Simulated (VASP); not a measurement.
# PmGd (Pm-3m) in VASP: single point with PBE

Aim: the single point of PmGd with PBE.

All numbers are computed with VASP 6.6.1; they aren't measurements. Logs are shortened: lines on timing, memory, paths and dates and some standing lists are left out, and cuts for length are marked.

## Step 1: The cell of the first run

The structure is cubic, space group Pm-3m (No. 221). The conventional cell has a = 4.100 Å, b = 4.100 Å, c = 4.100 Å, α = 90.00°, β = 90.00°, γ = 90.00°. Within 4.7 Å of Pm (site symmetry m-3m) lie 8 Gd at 3.55 Å and 6 Pm at 4.10 Å. Within 4.7 Å of Gd (site symmetry m-3m) lie 8 Pm at 3.55 Å and 6 Gd at 4.10 Å.

## Step 2: Single point, PBE, collinear spin, ferrimagnetic start

INCAR

```
PREC = Accurate
ENCUT = 600
EDIFF = 1E-6
ISMEAR = -1
SIGMA = 0.1
LREAL = False
LASPH = True
NELM = 200
ALGO = Normal
ISIF = 2
LWAVE = False
LCHARG = True
ISPIN = 2
MAGMOM = -4 7
LORBIT = 11
LMAXMIX = 6
GGA = PE
LELF = True
LVHAR = True
NBANDS = 28
GGA_COMPAT = False
```

KPOINTS

```
regular mesh
0
Gamma
  5 5 5
```

POSCAR

```
PmGd
1.0
    4.1000000000      0.0000000000      0.0000000000
    0.0000000000      4.1000000000      0.0000000000
    0.0000000000      0.0000000000      4.1000000000
Pm Gd
1 1
Direct
    0.0000000000      0.0000000000      0.0000000000
    0.5000000000      0.5000000000      0.5000000000
```

Potentials or basis: VASP PAW PBE potentials, release 64 (Pm, Gd).

The run is started by

```bash
> cat potpaw_PBE.64/Pm/POTCAR potpaw_PBE.64/Gd/POTCAR > POTCAR
> mpirun -np 1 vasp_std > vasp.out
```

OUTCAR:

```text
PREC = Accurate
   ENCUT = 600
   EDIFF = 1E-6
   ISMEAR = -1
   LREAL = False
   LASPH = True
   NELM = 200
   ISIF = 2
   ISPIN = 2
   LORBIT = 11
   GGA = PE

 ion  position               nearest neighbor table
   1  0.000  0.000  0.000-   2 3.55   2 3.55   2 3.55   2 3.55   2 3.55   2 3.55   2 3.55   2 3.55

   2  0.500  0.500  0.500-   1 3.55   1 3.55   1 3.55   1 3.55   1 3.55   1 3.55   1 3.55   1 3.55

  LATTYP: Found a simple cubic cell.
 ALAT       =     4.1000000000

  Lattice vectors:

 A1 = (   4.1000000000,   0.0000000000,   0.0000000000)
 A2 = (   0.0000000000,   4.1000000000,   0.0000000000)
 A3 = (   0.0000000000,   0.0000000000,   4.1000000000)

Analysis of symmetry for initial positions (statically):
=====================================================================
 Subroutine PRICEL returns:
 Original cell was already a primitive cell.

 Routine SETGRP: Setting up the symmetry group for a
 simple cubic supercell.

 Subroutine GETGRP returns: Found 48 space group operations
 (whereof 48 operations were pure point group operations)
 out of a pool of 48 trial point group operations.

The static configuration has the point symmetry O_h .

Analysis of symmetry for dynamics (positions and initial velocities):
=====================================================================
 Subroutine PRICEL returns:
 Original cell was already a primitive cell.

 Routine SETGRP: Setting up the symmetry group for a
 simple cubic supercell.

 Subroutine GETGRP returns: Found 48 space group operations
 (whereof 48 operations were pure point group operations)
 out of a pool of 48 trial point group operations.

The dynamic configuration has the point symmetry O_h .

Analysis of structural, dynamic, and magnetic symmetry:
=====================================================================
 Subroutine PRICEL returns:
 Original cell was already a primitive cell.

 Routine SETGRP: Setting up the symmetry group for a
 simple cubic supercell.

 Subroutine GETGRP returns: Found 48 space group operations
 (whereof 48 operations were pure point group operations)
 out of a pool of 48 trial point group operations.

The overall configuration has the point symmetry O_h .

 Subroutine INISYM returns: Found 48 space group operations
 (whereof 48 operations are pure point group operations),
 and found     1 'primitive' translations

----------------------------------------------------------------------------------------

                                     Primitive cell

  volume of cell :      68.9210

  direct lattice vectors                    reciprocal lattice vectors
     4.100000000  0.000000000  0.000000000     0.243902439  0.000000000  0.000000000
     0.000000000  4.100000000  0.000000000     0.000000000  0.243902439  0.000000000
     0.000000000  0.000000000  4.100000000     0.000000000  0.000000000  0.243902439

  length of vectors
     4.100000000  4.100000000  4.100000000     0.243902439  0.243902439  0.243902439

  position of ions in fractional coordinates (direct lattice)
     0.000000000  0.000000000  0.000000000
     0.500000000  0.500000000  0.500000000

  ion indices of the primitive-cell ions
   primitive index   ion index
                 1           1
                 2           2

----------------------------------------------------------------------------------------

 KPOINTS: regular mesh

Automatic generation of k-mesh.
 Grid dimensions read from file:
 generate k-points for:    5    5    5

 Generating k-lattice:

  Cartesian coordinates                     Fractional coordinates (reciprocal lattice)
     0.048780488  0.000000000  0.000000000     0.200000000  0.000000000  0.000000000
     0.000000000  0.048780488  0.000000000     0.000000000  0.200000000  0.000000000
     0.000000000  0.000000000  0.048780488     0.000000000  0.000000000  0.200000000

  Length of vectors
     0.048780488  0.048780488  0.048780488

  Shift w.r.t. Gamma in fractional coordinates (k-lattice)
     0.000000000  0.000000000  0.000000000

 Subroutine IBZKPT returns following result:
 ===========================================

 Found     10 irreducible k-points:

 Following reciprocal coordinates:
            Coordinates               Weight
  0.000000  0.000000  0.000000      1.000000
  0.200000  0.000000  0.000000      6.000000
  0.400000  0.000000  0.000000      6.000000
  0.200000  0.200000  0.000000     12.000000
  0.400000  0.200000  0.000000     24.000000
  0.400000  0.400000  0.000000     12.000000
  0.200000  0.200000  0.200000      8.000000
  0.400000  0.200000  0.200000     24.000000
  0.400000  0.400000  0.200000     24.000000
  0.400000  0.400000  0.400000      8.000000
   k-points           NKPTS =     10   k-points in BZ     NKDIM =     10   number of bands    NBANDS=     28
   number of dos      NEDOS =    301   number of ions     NIONS =      2
   total plane-waves  NPLWV =  46656
   dimension x,y,z NGX =    36 NGY =   36 NGZ =   36
   dimension x,y,z NGXF=    72 NGYF=   72 NGZF=   72
   ions per type =               1   1
   NGX,Y,Z   is equivalent  to a cutoff of  14.60, 14.60, 14.60 a.u.
   NGXF,Y,Z  is equivalent  to a cutoff of  29.19, 29.19, 29.19 a.u.
 SYSTEM =  unknown system
   PREC   = accura    normal or accurate (medium, high low for compatibility)
   ISTART =      0    job   : 0-new  1-cont  2-samecut
   ICHARG =      2    charge: 1-file 2-atom 10-const
   ISPIN  =      2    spin polarized calculation?
   LNONCOLLINEAR =      F non collinear calculations
   LSORBIT =      F    spin-orbit coupling
   LASPH  =      T    aspherical Exc in radial PAW
   ENCUT  =  600.0 eV  44.10 Ry    6.64 a.u.   8.19  8.19  8.19*2*pi/ulx,y,z
   NELM   =    200;   NELMIN=  2; NELMDL= -5     # of ELM steps
   EDIFF  = 0.1E-05   stopping-criterion for ELM
   LREAL  =      F    real-space projection
   EDIFFG = 0.1E-04   stopping-criterion for IOM
   NSW    =      0    number of steps for IOM
   IBRION =     -1    ionic relax: 0-MD 1-quasi-New 2-CG
   NFREE  =      0    steps in history (QN), initial steepest desc. (CG)
   ISIF   =      2    stress and relaxation
   ISYM   =      2    0-nonsym 1-usesym 2-fastsym
   POTIM  = 0.5000    time-step for ionic-motion
   TEBEG  =    0.0;   TEEND  =   0.0 temperature during run
   PSTRESS=    0.0 pullay stress
   NELECT =      33.0000    total number of electrons
   NUPDOWN=      -1.0000    fix difference up-down
   EMIN   =  10.00;   EMAX   =-10.00  energy-range for DOS
   EFERMI =   0.00;   METHOD = LEGACY
   ISMEAR =    -1;   SIGMA  =   0.10  broadening in eV -4-tet -1-fermi 0-gaus
   EFERMI_NEDOS =   21; number of points for ismear=-14 and -15
   IALGO  =     38    algorithm
   IMIX   =      4    mixing-type and parameters
     AMIX     =   0.40;   BMIX     =  1.00
     AMIX_MAG =   1.60;   BMIX_MAG =  1.00
  volume/ion in A,a.u.               =      34.46       232.55
  Fermi-wavevector in a.u.,A,eV,Ry     =   1.280744  2.420255 22.317703  1.640305
  Thomas-Fermi vector in A             =   2.413154
   LORBIT       =     11    0 simple, 1 ext, 2 COOP (PROOUT), +10 PAW based schemes
   GGA     = PE    functional components
   LHFCALC =     F    Hartree Fock is set to
   AEXX    =    0.0000 exact exchange contribution
   IVDW    =     0    specifies the selected vdW correction
   LEPSILON=     F    determine dielectric tensor
   LRPA    =     F    only Hartree local field effects (RPA)
 spin polarized calculation
  energy-cutoff  :      600.00
  volume of cell :       68.92
 maximum number of plane-waves:      2325
 NGX is ok and might be reduce to    36

 number of electron      33.0000009 magnetization       2.0919855

 Free energy of the ion-electron system (eV)
  ---------------------------------------------------
  ext. energy  EPLUGINS =         0.00000000
  ---------------------------------------------------
  free energy    TOTEN  =       -19.37353397 eV

  energy without entropy =      -19.10806632  energy(sigma->0) =      -19.24080015

 E-fermi :   4.3793     XC(G=0):  -9.8018

 val. band max:        4.3726307040   @ k =   0.4000   0.2000   0.0000
 cond. band min:       4.3801997191   @ k =   0.4000   0.4000   0.2000
 fundamental gap:      0.0075690151
 Fermi energy:         4.3792684589

 spin component 1

 k-point     1 :       0.0000    0.0000    0.0000
  band No.  band energies     occupation
      1     -40.8089      1.00000
      2     -32.1298      1.00000
      3     -18.1846      1.00000
      4     -18.1846      1.00000
      5     -18.1846      1.00000
      6     -13.0300      1.00000
[... 20 lines left out ...]
     27       7.5751      0.00000
     28       7.6210      0.00000
[... 249 lines left out ...]
 k-point    10 :       0.4000    0.4000    0.4000
  band No.  band energies     occupation
      1     -40.7986      1.00000
      2     -32.1019      1.00000
      3     -18.2608      1.00000
      4     -18.2567      1.00000
      5     -18.2567      1.00000
      6     -13.2223      1.00000
[... 20 lines left out ...]
     27       7.5966      0.00000
     28       7.6528      0.00000
 Fermi energy:         4.3792684589

 spin component 2

 k-point     1 :       0.0000    0.0000    0.0000
  band No.  band energies     occupation
      1     -37.7036      1.00000
      2     -34.2373      1.00000
      3     -16.0416      1.00000
      4     -16.0416      1.00000
      5     -16.0416      1.00000
      6     -14.5206      1.00000
[... 20 lines left out ...]
     27       6.3672      0.00000
     28       6.3672      0.00000
[... 249 lines left out ...]
 k-point    10 :       0.4000    0.4000    0.4000
  band No.  band energies     occupation
      1     -37.6887      1.00000
      2     -34.2155      1.00000
      3     -16.1274      1.00000
      4     -16.1033      1.00000
      5     -16.1033      1.00000
      6     -14.7266      1.00000
[... 20 lines left out ...]
     27       5.1665      0.00038
     28       5.1665      0.00038

------------------------ aborting loop because EDIFF is reached ----------------------------------------

  FORCE on cell =-STRESS in cart. coord.  units (eV):
  Direction    XX          YY          ZZ          XY          YZ          ZX
  --------------------------------------------------------------------------------------
  -------------------------------------------------------------------------------------
  Total        0.3015303      0.3015303      0.3015303     -0.0000000     -0.0000000     -0.0000000
  in kB        7.0095473      7.0095473      7.0095473     -0.0000000     -0.0000000     -0.0000000
  external PRESSURE =       7.0095473 kB  Pullay stress =       0.0000000 kB

 VOLUME and BASIS-vectors are now :
 -----------------------------------------------------------------------------
  energy-cutoff  :      600.00
  volume of cell :       68.92
      direct lattice vectors                 reciprocal lattice vectors
     4.100000000  0.000000000  0.000000000     0.243902439  0.000000000  0.000000000
     0.000000000  4.100000000  0.000000000     0.000000000  0.243902439  0.000000000
     0.000000000  0.000000000  4.100000000     0.000000000  0.000000000  0.243902439

 POSITION                                       TOTAL-FORCE (eV/Angst)
 -----------------------------------------------------------------------------------
      0.00000      0.00000      0.00000         0.000000      0.000000      0.000000
      2.05000      2.05000      2.05000         0.000000      0.000000      0.000000
 -----------------------------------------------------------------------------------
    total drift:                                0.000000      0.000000      0.000000

  FREE ENERGIE OF THE ION-ELECTRON SYSTEM (eV)
  ---------------------------------------------------
  free  energy   TOTEN  =       -19.3735339700 eV

  energy  without entropy=      -19.1080663246  energy(sigma->0) =      -19.24080015

 total charge

# of ion       s       p       d       f       tot
--------------------------------------------------
    1        2.050   5.490   0.472   4.392  12.404
    2        2.077   5.563   0.521   7.052  15.214
--------------------------------------------------
tot          4.127  11.053   0.993  11.445  27.618

 magnetization (x)

# of ion       s       p       d       f       tot
--------------------------------------------------
    1        0.006  -0.013  -0.124  -4.356  -4.487
    2        0.007  -0.084   0.084   6.739   6.746
--------------------------------------------------
tot          0.013  -0.097  -0.040   2.383   2.258
```

It took 4.2 min on 1 thread of Intel Xeon 8481C, shared host; peak memory 0.27 GiB.

Results:

| Property | Result |
| --- | --- |
| Free energy | -19.3735 eV |
| Pressure | 0.7 GPa |
| Net moment | 2.09 μB per cell |
| Site moments | Pm -4.49; Gd +6.75 μB |
| Valence electrons inside the program's atomic spheres | Pm 12.40; Gd 15.21 |

Caveat: the magnetic or orbital state may not be the lowest; spin-orbit coupling is left out, which moves the levels of the heavy elements; semilocal functionals describe open f shells poorly, which spoils levels, moments and volumes. The state reached can hang on the start; a lower one may exist.
